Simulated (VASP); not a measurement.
# WS2 (R3m) in VASP: a series of runs

Runs on WS2. Level: PBE. Tasks: single point.

Program: VASP 6.6.1. These are calculated values, not measurements. Logs are shortened: lines on timing, memory, paths and dates and some standing lists are left out, and cuts for length are marked.

### Step 1. The cell of the first run

It takes space group R3m (No. 160, trigonal). The conventional cell has a = 3.004 Å, b = 3.004 Å, c = 17.461 Å, α = 90.00°, β = 90.00°, γ = 120.00°. W (site symmetry 3m) has 6 S at 2.24 to 2.34 Å within 3.0 Å. Within 3.1 Å of S (site symmetry 3m) lie 3 W at 2.34 Å and 7 S at 2.99 to 3.00 Å. S (site symmetry 3m) has 3 W at 2.24 Å and 1 S at 2.99 Å within 3.0 Å.

### Step 2. Single point, PBE

INCAR reads:

```
PREC = Accurate ; ENCUT = 500
EDIFF = 1E-6 ; ISMEAR = 0
SIGMA = 0.01 ; LREAL = F
LASPH = T ; NELM = 120
ALGO = Normal ; ISIF = 2
LWAVE = F ; LCHARG = F
GGA = PE ; NBANDS = 20
GGA_COMPAT = F
```

KPOINTS reads:

```
Automatic mesh
0
Gamma
  3 3 3
```

POSCAR reads:

```
WS2
1.0
    1.5018290000      0.8670820000      5.8203810000
   -1.5018290000      0.8670820000      5.8203810000
    0.0000000000     -1.7341630000      5.8203810000
W S
1 2
Direct
    0.0044212452      0.0044212452      0.0044212452
    0.2477000000      0.2477000000      0.2477000000
    0.4190000000      0.4190000000      0.4190000000
```

Potentials or basis: VASP PAW PBE potentials, release 64 (W_sv, S).

Started as:

```bash
> cat potpaw_PBE.64/W_sv/POTCAR potpaw_PBE.64/S/POTCAR > POTCAR
> mpirun -np 1 vasp_std > vasp.out
```

OUTCAR:

```text
PREC = Accurate
   ENCUT = 500
   EDIFF = 1E-6
   ISMEAR = 0
   LREAL = F
   LASPH = T
   NELM = 120
   ISIF = 2
   GGA = PE

 ion  position               nearest neighbor table
   1  0.004  0.004  0.004-   3 2.24   3 2.24   3 2.24   2 2.34   2 2.34   2 2.34
   2  0.248  0.248  0.248-   1 2.34   1 2.34   1 2.34
   3  0.419  0.419  0.419-   1 2.24   1 2.24   1 2.24

  LATTYP: Found a trigonal (rhomboedric) cell.
 ALAT       =     6.0732327903
 COS(alpha) =     0.8776986276

  Lattice vectors:

 A1 = (   1.5018290000,   0.8670820000,   5.8203810000)
 A2 = (  -1.5018290000,   0.8670820000,   5.8203810000)
 A3 = (   0.0000000000,  -1.7341630000,   5.8203810000)

Analysis of symmetry for initial positions (statically):
=====================================================================
 Subroutine PRICEL returns:
 Original cell was already a primitive cell.

 Routine SETGRP: Setting up the symmetry group for a
 trigonal (rhombohedral) supercell.

 Subroutine GETGRP returns: Found  6 space group operations
 (whereof  6 operations were pure point group operations)
 out of a pool of 12 trial point group operations.

The static configuration has the point symmetry C_3v.

Analysis of symmetry for dynamics (positions and initial velocities):
=====================================================================
 Subroutine PRICEL returns:
 Original cell was already a primitive cell.

 Routine SETGRP: Setting up the symmetry group for a
 trigonal (rhombohedral) supercell.

 Subroutine GETGRP returns: Found  6 space group operations
 (whereof  6 operations were pure point group operations)
 out of a pool of 12 trial point group operations.

The dynamic configuration has the point symmetry C_3v.

 Subroutine INISYM returns: Found  6 space group operations
 (whereof  6 operations are pure point group operations),
 and found     1 'primitive' translations

----------------------------------------------------------------------------------------

                                     Primitive cell

  volume of cell :      45.4761

  direct lattice vectors                    reciprocal lattice vectors
     1.501829000  0.867082000  5.820381000     0.332927384  0.192215651  0.057270008
    -1.501829000  0.867082000  5.820381000    -0.332927384  0.192215651  0.057270008
     0.000000000 -1.734163000  5.820381000     0.000000000 -0.384431301  0.057270042

  length of vectors
     6.073232790  6.073232790  6.073232771     0.388673839  0.388673839  0.388673749

  position of ions in fractional coordinates (direct lattice)
     0.004421245  0.004421245  0.004421245
     0.247700000  0.247700000  0.247700000
     0.419000000  0.419000000  0.419000000

  ion indices of the primitive-cell ions
   primitive index   ion index
                 1           1
                 2           2
                 3           3

----------------------------------------------------------------------------------------

 KPOINTS: Automatic mesh

Automatic generation of k-mesh.
 Grid dimensions read from file:
 generate k-points for:    3    3    3

 Generating k-lattice:

  Cartesian coordinates                     Fractional coordinates (reciprocal lattice)
     0.110975795  0.064071884  0.019090003     0.333333333  0.000000000 -0.000000000
    -0.110975795  0.064071884  0.019090003     0.000000000  0.333333333 -0.000000000
     0.000000000 -0.128143767  0.019090014    -0.000000000 -0.000000000  0.333333333

  Length of vectors
     0.129557946  0.129557946  0.129557916

  Shift w.r.t. Gamma in fractional coordinates (k-lattice)
     0.000000000  0.000000000  0.000000000

 Subroutine IBZKPT returns following result:
 ===========================================

 Found      6 irreducible k-points:

 Following reciprocal coordinates:
            Coordinates               Weight
  0.000000  0.000000  0.000000      1.000000
  0.333333  0.000000  0.000000      6.000000
  0.333333  0.333333  0.000000      6.000000
 -0.333333  0.333333  0.000000      6.000000
  0.333333  0.333333  0.333333      2.000000
 -0.333333  0.333333  0.333333      6.000000
   k-points           NKPTS =      6   k-points in BZ     NKDIM =      6   number of bands    NBANDS=     20
   number of dos      NEDOS =    301   number of ions     NIONS =      3
   total plane-waves  NPLWV = 110592
   dimension x,y,z NGX =    48 NGY =   48 NGZ =   48
   dimension x,y,z NGXF=    96 NGYF=   96 NGZF=   96
   ions per type =               1   2
   NGX,Y,Z   is equivalent  to a cutoff of  13.14, 13.14, 13.14 a.u.
   NGXF,Y,Z  is equivalent  to a cutoff of  26.28, 26.28, 26.28 a.u.
 SYSTEM =  unknown system
   PREC   = accura    normal or accurate (medium, high low for compatibility)
   ISTART =      0    job   : 0-new  1-cont  2-samecut
   ICHARG =      2    charge: 1-file 2-atom 10-const
   ISPIN  =      1    spin polarized calculation?
   LNONCOLLINEAR =      F non collinear calculations
   LSORBIT =      F    spin-orbit coupling
   LASPH  =      T    aspherical Exc in radial PAW
   ENCUT  =  500.0 eV  36.75 Ry    6.06 a.u.  11.07 11.07 11.07*2*pi/ulx,y,z
   NELM   =    120;   NELMIN=  2; NELMDL= -5     # of ELM steps
   EDIFF  = 0.1E-05   stopping-criterion for ELM
   LREAL  =      F    real-space projection
   EDIFFG = 0.1E-04   stopping-criterion for IOM
   NSW    =      0    number of steps for IOM
   IBRION =     -1    ionic relax: 0-MD 1-quasi-New 2-CG
   NFREE  =      0    steps in history (QN), initial steepest desc. (CG)
   ISIF   =      2    stress and relaxation
   ISYM   =      2    0-nonsym 1-usesym 2-fastsym
   POTIM  = 0.5000    time-step for ionic-motion
   TEBEG  =    0.0;   TEEND  =   0.0 temperature during run
   PSTRESS=    0.0 pullay stress
   NELECT =      26.0000    total number of electrons
   NUPDOWN=      -1.0000    fix difference up-down
   EMIN   =  10.00;   EMAX   =-10.00  energy-range for DOS
   EFERMI =   0.00;   METHOD = LEGACY
   ISMEAR =     0;   SIGMA  =   0.01  broadening in eV -4-tet -1-fermi 0-gaus
   EFERMI_NEDOS =   21; number of points for ismear=-14 and -15
   IALGO  =     38    algorithm
   IMIX   =      4    mixing-type and parameters
     AMIX     =   0.40;   BMIX     =  1.00
     AMIX_MAG =   1.60;   BMIX_MAG =  1.00
  volume/ion in A,a.u.               =      15.16       102.30
  Fermi-wavevector in a.u.,A,eV,Ry     =   1.358746  2.567657 25.118944  1.846190
  Thomas-Fermi vector in A             =   2.485553
   LORBIT       =      0    0 simple, 1 ext, 2 COOP (PROOUT), +10 PAW based schemes
   GGA     = PE    functional components
   LHFCALC =     F    Hartree Fock is set to
   AEXX    =    0.0000 exact exchange contribution
   IVDW    =     0    specifies the selected vdW correction
   LEPSILON=     F    determine dielectric tensor
   LRPA    =     F    only Hartree local field effects (RPA)
 non-spin polarized calculation
 Gauss-broadening in eV      SIGMA  =   0.01
  energy-cutoff  :      500.00
  volume of cell :       45.48
 maximum number of plane-waves:      1179
 NGX is ok and might be reduce to    48
   NGX = 23   NGY = 23   NGZ = 23

 number of electron      26.0000000 magnetization

 Free energy of the ion-electron system (eV)
  ---------------------------------------------------
  ext. energy  EPLUGINS =         0.00000000
  ---------------------------------------------------
  free energy    TOTEN  =       -22.46582165 eV

  energy without entropy =      -22.46582165  energy(sigma->0) =      -22.46582165

 E-fermi :   9.8167     XC(G=0): -11.7703

 val. band max:        9.6957816815   @ k =   0.3333   0.3333   0.3333
 cond. band min:      11.1178320513   @ k =  -0.3333   0.3333   0.0000
 fundamental gap:      1.4220503697
 Fermi energy:         9.8167161053

 k-point     1 :       0.0000    0.0000    0.0000
  band No.  band energies     occupation
      1     -64.6422      2.00000
      2     -29.2028      2.00000
      3     -28.7423      2.00000
      4     -28.7423      2.00000
      5      -7.2234      2.00000
      6      -4.5824      2.00000
[... 12 lines left out ...]
     19      17.9569      0.00000
     20      19.0431      0.00000

 k-point     2 :       0.3333    0.0000    0.0000
  band No.  band energies     occupation
      1     -64.6118      2.00000
      2     -29.2372      2.00000
      3     -29.1040      2.00000
      4     -28.8553      2.00000
      5      -5.2642      2.00000
      6      -4.1844      2.00000
[... 12 lines left out ...]
     19      17.4311      0.00000
     20      18.0936      0.00000

 k-point     3 :       0.3333    0.3333    0.0000
  band No.  band energies     occupation
      1     -64.6119      2.00000
      2     -29.2372      2.00000
      3     -29.1040      2.00000
      4     -28.8553      2.00000
      5      -5.1962      2.00000
      6      -4.2831      2.00000
[... 12 lines left out ...]
     19      17.2505      0.00000
     20      19.2934      0.00000

 k-point     4 :      -0.3333    0.3333    0.0000
  band No.  band energies     occupation
      1     -64.5967      2.00000
      2     -29.2352      2.00000
      3     -29.1588      2.00000
      4     -29.0548      2.00000
      5      -4.0364      2.00000
      6      -3.6070      2.00000
[... 12 lines left out ...]
     19      17.4635      0.00000
     20      19.2227      0.00000

 k-point     5 :       0.3333    0.3333    0.3333
  band No.  band energies     occupation
      1     -64.6421      2.00000
      2     -29.2029      2.00000
      3     -28.7423      2.00000
      4     -28.7423      2.00000
      5      -6.9938      2.00000
      6      -5.0940      2.00000
[... 12 lines left out ...]
     19      18.2721      0.00000
     20      19.7544      0.00000

 k-point     6 :      -0.3333    0.3333    0.3333
  band No.  band energies     occupation
      1     -64.6119      2.00000
      2     -29.2372      2.00000
      3     -29.1041      2.00000
      4     -28.8553      2.00000
      5      -5.0376      2.00000
      6      -4.4810      2.00000
[... 12 lines left out ...]
     19      17.2165      0.00000
     20      19.1739      0.00000

------------------------ aborting loop because EDIFF is reached ----------------------------------------

  FORCE on cell =-STRESS in cart. coord.  units (eV):
  Direction    XX          YY          ZZ          XY          YZ          ZX
  --------------------------------------------------------------------------------------
  -------------------------------------------------------------------------------------
  Total       11.8500317     11.8500396     11.5288185      0.0000000      0.0000007      0.0000000
  in kB      417.4908294    417.4911080    406.1741011      0.0000000      0.0000233      0.0000000
  external PRESSURE =     413.7186795 kB  Pullay stress =       0.0000000 kB

 VOLUME and BASIS-vectors are now :
 -----------------------------------------------------------------------------
  energy-cutoff  :      500.00
  volume of cell :       45.48
      direct lattice vectors                 reciprocal lattice vectors
     1.501829000  0.867082000  5.820381000     0.332927384  0.192215651  0.057270008
    -1.501829000  0.867082000  5.820381000    -0.332927384  0.192215651  0.057270008
     0.000000000 -1.734163000  5.820381000     0.000000000 -0.384431301  0.057270042

 POSITION                                       TOTAL-FORCE (eV/Angst)
 -----------------------------------------------------------------------------------
      0.00000      0.00000      0.07720         0.000000     -0.000000     -3.703556
      0.00000      0.00000      4.32513         0.000000     -0.000000     -1.136464
      0.00000      0.00000      7.31622         0.000000      0.000000      4.840020
 -----------------------------------------------------------------------------------
    total drift:                                0.000000      0.000013     -0.000128

  FREE ENERGIE OF THE ION-ELECTRON SYSTEM (eV)
  ---------------------------------------------------
  free  energy   TOTEN  =       -22.4658216467 eV

  energy  without entropy=      -22.4658216467  energy(sigma->0) =      -22.46582165
```

Wall time 12 s (1 thread of Intel Xeon 6975P-C (Granite Rapids), shared host); peak memory 0.3 GiB.

What came out:

- Free energy: -22.4658 eV
- Pressure: 41.4 GPa
- Largest force: 4.840 eV/Å
- Band gap on the k mesh: 1.42 eV, indirect (least direct gap 2.29 eV)

Forces in eV/Å, atoms in the order of the input:
```
W    0.000  0.000 -3.704
S    0.000  0.000 -1.136
S    0.000  0.000  4.840
```

Caveat: the k points lie up to 0.81 Å⁻¹ apart; spin-orbit coupling is left out, which moves the levels of the heavy elements; forces of over 1 eV/Å act on the atoms, so gaps and moduli don't describe the material at rest.

### Step 3. Single point, PBE

This run uses another cell than the first one, of 14.25 Å³/atom, 0.940 times its volume.

INCAR reads:

```
PREC = Accurate ; ENCUT = 500
EDIFF = 1E-6 ; ISMEAR = 0
SIGMA = 0.01 ; LREAL = False
LASPH = True ; NELM = 120
ALGO = Normal ; ISIF = 2
LWAVE = False ; LCHARG = False
GGA = PE ; NBANDS = 20
GGA_COMPAT = False
```

KPOINTS reads:

```
regular mesh
0
Gamma
  3 3 3
```

POSCAR reads:

```
WS2
1.0
    1.4711708300      0.8493814800      5.7015643800
   -1.4711708300      0.8493814800      5.7015643800
    0.0000000000     -1.6987619900      5.7015643800
W S
1 2
Direct
    0.0044212452      0.0044212452      0.0044212452
    0.2477000000      0.2477000000      0.2477000000
    0.4190000000      0.4190000000      0.4190000000
```

Potentials or basis: VASP PAW PBE potentials, release 64 (W_sv, S).

Started as:

```bash
> cat potpaw_PBE.64/W_sv/POTCAR potpaw_PBE.64/S/POTCAR > POTCAR
> mpirun -np 1 vasp_std > vasp.out
```

OUTCAR:

```text
PREC = Accurate
   ENCUT = 500
   EDIFF = 1E-6
   ISMEAR = 0
   LREAL = False
   LASPH = True
   NELM = 120
   ISIF = 2
   GGA = PE

 ion  position               nearest neighbor table
   1  0.004  0.004  0.004-   3 2.19   3 2.19   3 2.19   2 2.29   2 2.29   2 2.29
   2  0.248  0.248  0.248-   1 2.29   1 2.29   1 2.29
   3  0.419  0.419  0.419-   1 2.19   1 2.19   1 2.19

  LATTYP: Found a trigonal (rhomboedric) cell.
 ALAT       =     5.9492544818
 COS(alpha) =     0.8776986275

  Lattice vectors:

 A1 = (   1.4711708300,   0.8493814800,   5.7015643800)
 A2 = (  -1.4711708300,   0.8493814800,   5.7015643800)
 A3 = (   0.0000000000,  -1.6987619900,   5.7015643800)

Analysis of symmetry for initial positions (statically):
=====================================================================
 Subroutine PRICEL returns:
 Original cell was already a primitive cell.

 Routine SETGRP: Setting up the symmetry group for a
 trigonal (rhombohedral) supercell.

 Subroutine GETGRP returns: Found  6 space group operations
 (whereof  6 operations were pure point group operations)
 out of a pool of 12 trial point group operations.
[... 143 lines left out ...]
  free energy    TOTEN  =       -21.57981543 eV

  energy without entropy =      -21.57981543  energy(sigma->0) =      -21.57981543

 E-fermi :  10.8205     XC(G=0): -12.0937

 val. band max:       10.6773681382   @ k =   0.3333   0.3333   0.3333
 cond. band min:      12.1129348341   @ k =  -0.3333   0.3333   0.0000
 fundamental gap:      1.4355666959
 Fermi energy:        10.8204577541

 k-point     1 :       0.0000    0.0000    0.0000
  band No.  band energies     occupation
      1     -63.6304      2.00000
      2     -28.3209      2.00000
      3     -27.7380      2.00000
      4     -27.7380      2.00000
      5      -6.8309      2.00000
      6      -3.8863      2.00000
[... 127 lines left out ...]
     19      18.1741      0.00000
     20      20.3456      0.00000

------------------------ aborting loop because EDIFF is reached ----------------------------------------

  FORCE on cell =-STRESS in cart. coord.  units (eV):
  Direction    XX          YY          ZZ          XY          YZ          ZX
  --------------------------------------------------------------------------------------
  -------------------------------------------------------------------------------------
  Total       17.0277705     17.0277818     16.7840539      0.0000000      0.0000010      0.0000000
  in kB      638.2008218    638.2012455    629.0663246      0.0000000      0.0000357      0.0000000
  external PRESSURE =     635.1561306 kB  Pullay stress =       0.0000000 kB

 VOLUME and BASIS-vectors are now :
 -----------------------------------------------------------------------------
  energy-cutoff  :      500.00
  volume of cell :       42.75
      direct lattice vectors                 reciprocal lattice vectors
     1.471170830  0.849381480  5.701564380     0.339865357  0.196221290  0.058463476
    -1.471170830  0.849381480  5.701564380    -0.339865357  0.196221290  0.058463476
     0.000000000 -1.698761990  5.701564380     0.000000000 -0.392442581  0.058463509

 POSITION                                       TOTAL-FORCE (eV/Angst)
 -----------------------------------------------------------------------------------
      0.00000      0.00000      0.07562         0.000000     -0.000000     -4.222326
      0.00000      0.00000      4.23683         0.000000     -0.000000     -2.529009
      0.00000      0.00000      7.16687         0.000000      0.000000      6.751335
 -----------------------------------------------------------------------------------
    total drift:                               -0.000000      0.000014     -0.000102

  FREE ENERGIE OF THE ION-ELECTRON SYSTEM (eV)
  ---------------------------------------------------
  free  energy   TOTEN  =       -21.5798154318 eV

  energy  without entropy=      -21.5798154318  energy(sigma->0) =      -21.57981543
```

Wall time 14 s (1 thread of Intel Xeon 6975P-C (Granite Rapids), shared host); peak memory 0.3 GiB.

Results:

* Free energy: -21.5798 eV
* Pressure: 63.5 GPa
* Largest force: 6.751 eV/Å
* Band gap on the k mesh: 1.44 eV, indirect (least direct gap 2.44 eV)

Forces in eV/Å, atoms in the order of the input:
```
W    0.000  0.000 -4.222
S    0.000  0.000 -2.529
S    0.000  0.000  6.751
```

Caveat: the k points lie up to 0.83 Å⁻¹ apart; spin-orbit coupling is left out, which moves the levels of the heavy elements; forces of over 1 eV/Å act on the atoms, so gaps and moduli don't describe the material at rest. PBE gaps usually lie below the measured ones, often by a third to a half.

(Continued in part 2 of 2.)
